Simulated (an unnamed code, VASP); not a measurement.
One calculation of C, two programs

INCAR

```
SYSTEM = C
ALGO     = Normal         ! electronic algorithm
EDIFF    = 1E-6           ! SCF threshold, eV
ENCUT    = 520            ! plane-wave cutoff, eV
ISIF     = 2              ! what is computed and relaxed
ISMEAR   = 0              ! smearing method
LASPH    = .TRUE.         ! aspherical terms in the spheres
LCHARG   = .FALSE.        ! write CHGCAR
LREAL    = .FALSE.        ! projectors in reciprocal space
LWAVE    = .FALSE.        ! write WAVECAR
NBANDS   = 11             ! bands
NELM     = 100            ! most SCF steps
PREC     = Accurate       ! precision mode
SIGMA    = 0.05           ! smearing width, eV
```

The input KPOINTS:

```
k-points
0
G
  12 12 12
  0 0 0
```

POSCAR

```
C
1.0
    1.2392333849      0.7181333340      3.3495223240
   -1.2137541311      0.7178744458      3.3401557167
    0.0125154231     -1.4223057087      3.3419136800
C
2
Direct
    0.2092167408      0.1294205790      0.1476591255
    0.7907832592      0.8705794210      0.8523408745
```

Input for the unnamed code:

```yaml
crystal:
  lattice:
    - [1.2392333849, 0.718133334, 3.349522324]
    - [-1.2137541311, 0.7178744458, 3.3401557167]
    - [0.0125154231, -1.4223057087, 3.34191368]
  atoms:
    - { symbol: C, position: [0.2092167408, 0.129420579, 0.1476591255] }
    - { symbol: C, position: [0.7907832592, 0.870579421, 0.8523408745] }
basis:
  ecutwfc: 420
kpoints:
  mp_grid: { grid: [12, 12, 12] }
hamiltonian:
  xc: lda
scf:
  occupations: { method: gaussian, width: 0.05 }
output:
  forces: true
  stress: true
  eigenvalues: true
  write_density: true
  write_potential: true
  elf: true
  volumetric_format: npy
```

Change from the starting cell: all atoms moved at random, sigma 0.1 Å a component, cell strained at random, sigma 0.01.

Alike in both runs: task single point; functional LDA; k mesh 12 × 12 × 12; occupations gaussian, width 0.05 eV; no spin polarisation.

|  | VASP | unnamed code |
| --- | --- | --- |
| version | VASP 6.6.1 | unnamed code |
| potentials or method | VASP PAW LDA potentials, release 64 (C) | scalar-relativistic, plane waves, PAW |
| plane-wave cutoff (eV) | 520 | 420 |
| valence electrons in the cell | 8 | 8 |

```tsv
	VASP	unnamed code	unnamed code less VASP
gap on the k mesh at the Fermi level (eV)	none	none	-
pressure (GPa)	17.0	16.4	-0.67
traceless stress, the component that is largest in VASP (GPa)	30.47	30.17	-0.301
rms of the force components (eV/Å)	7.654	7.639	-0.0152
```

LDA's correlation is that of Perdew and Zunger in VASP and of Perdew and Wang (1992) in the unnamed code. Atom by atom the forces differ by 0.017 eV/Å (rms over components). A gap of «none» marks a metal or a gap that the smearing closes.

Cost of the runs:

- unnamed code: 21 s of wall time on 1 thread of an Intel Xeon Platinum 8259CL (Skylake/Cascade Lake), started by `dft run input.yaml --threads 1 --pin off --max-ram 2560MiB --backend cpu --events-out ev --progress --plain --runs-dir out`.

Each run was timed once on a shared host, so it is rough. A run may also have computed things that aren't shown. The unnamed code was a development build. These times show the scale of the cost.
